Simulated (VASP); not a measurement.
Set up this calculation in VASP 6.6.1, as the native input.

- Task: relaxation of cell and atoms
- Functional: PBE
- Potentials or basis: VASP PAW PBE potentials, release 64 (Zn, S)
- Cutoff: 500 eV
- k mesh: 10 × 10 × 10
- Occupations: gaussian, width 0.01 eV
- Spin: no spin polarisation
- Target pressure: -1 GPa
- Dipole correction: no
- Further INCAR settings: ALGO = Normal; EDIFF = 1e-07; IBRION = 2; EDIFFG = -0.001; NSW = 80; ISIF = 3

The structure of ZnS lies in POSCAR:

```
ZnS
1.0
    0.0000000000      2.7216977293      2.7216977293
    2.7216977293      0.0000000000      2.7216977293
    2.7216977293      2.7216977293      0.0000000000
Zn S
1 1
Direct
    0.0000000000      0.0000000000      0.0000000000
    0.7500000000      0.7500000000      0.7500000000
```

These files were run (other wordings do the same):

INCAR

```
ALGO = Normal ; EDIFF = 1E-7
EDIFFG = -0.001 ; ENCUT = 500
GGA = PE ; GGA_COMPAT = F
IBRION = 2 ; ISIF = 3
ISMEAR = 0 ; LASPH = T
LCHARG = F ; LREAL = F
LWAVE = F ; NELM = 120
NELMIN = 4 ; NSW = 80
PREC = Accurate ; PSTRESS = -10.0
SIGMA = 0.01
```

KPOINTS

```
k-points
0
Gamma
  10 10 10
```

Potentials or basis: VASP PAW PBE potentials, release 64 (Zn, S).

Launch:

```console
$ cat potpaw_PBE.64/Zn/POTCAR potpaw_PBE.64/S/POTCAR > POTCAR
$ mpirun -np 1 vasp_std > vasp.out
```

It gave:

```json
{
  "Relaxed volume": "20.50 Å³/atom",
  "Relaxed cell": "a = 3.871 Å, b = 3.871 Å, c = 3.871 Å, α = 60.00°, β = 60.00°, γ = 60.00°",
  "Space group after relaxing (to 0.1 Å)": "F-43m (No. 216)",
  "Energy change on relaxing (the run minimises the enthalpy)": "+0.9 meV/atom",
  "Ionic steps": "3",
  "Pressure after relaxing": "-1.0 GPa",
  "Band gap on the k mesh": "1.95 eV"
}
```

Caveat: the cell is relaxed towards a set pressure, so the run minimises the enthalpy, not the energy.

Wall time 30 s on 1 thread of Intel(R) Xeon(R) Platinum 8488C (Sapphire Rapids) (shared host), peak memory 0.17 GiB.
